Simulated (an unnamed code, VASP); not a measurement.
## Two plane-wave programs on Cd

```xyz
12
Lattice="3.7243 2.1502 6.9123 -3.7243 2.1502 6.9123 0.0000 -4.3004 6.9123" Properties=species:S:1:pos:R:3 pbc="T T T"
Cd   -1.4743    0.8512    4.7726
Cd    0.0000   -1.7024    4.7726
Cd    1.4743    0.8512    4.7726
Cd    1.4743   -0.8512   15.9642
Cd   -1.4743   -0.8512   15.9642
Cd    0.0000    1.7024   15.9642
Cd   -1.4818    0.8555    7.7726
Cd    0.0000   -1.7110    7.7726
Cd    1.4818    0.8555    7.7726
Cd    1.4818   -0.8555   12.9642
Cd   -1.4818   -0.8555   12.9642
Cd    0.0000    1.7110   12.9642
```

Alike in both runs: functional r2SCAN; k mesh 6 × 6 × 6; occupations gaussian, width 0.1 eV; no spin polarisation.

The unnamed code relaxed the structure, and its values are those at the end. VASP's run is a single point on that final structure, the one shown.

```csv
,VASP,unnamed code
version,VASP 6.6.1,unnamed code
potentials or method,"VASP PAW PBE potentials, release 64 (Cd)","scalar-relativistic, plane waves, PAW"
plane-wave cutoff (eV),520,500
valence electrons in the cell,144,240
```

VASP gave:

| Item | Value |
| --- | --- |
| gap on the k mesh at the Fermi level (eV) | none |
| pressure (GPa) | 0.2 |
| rms of the force components (eV/Å) | 0.004 |

Q: Estimate the unnamed code's values.

A: gap on the k mesh at the Fermi level (eV): none; pressure (GPa): 0.0; rms of the force components (eV/Å): 0.002.

VASP's potentials were made for PBE, not for r2SCAN. A gap of «none» marks a metal or a gap that the smearing closes. VASP's potentials hold 144 valence electrons a cell and the unnamed code's 240, so a difference there can come from the potentials and not from the codes.
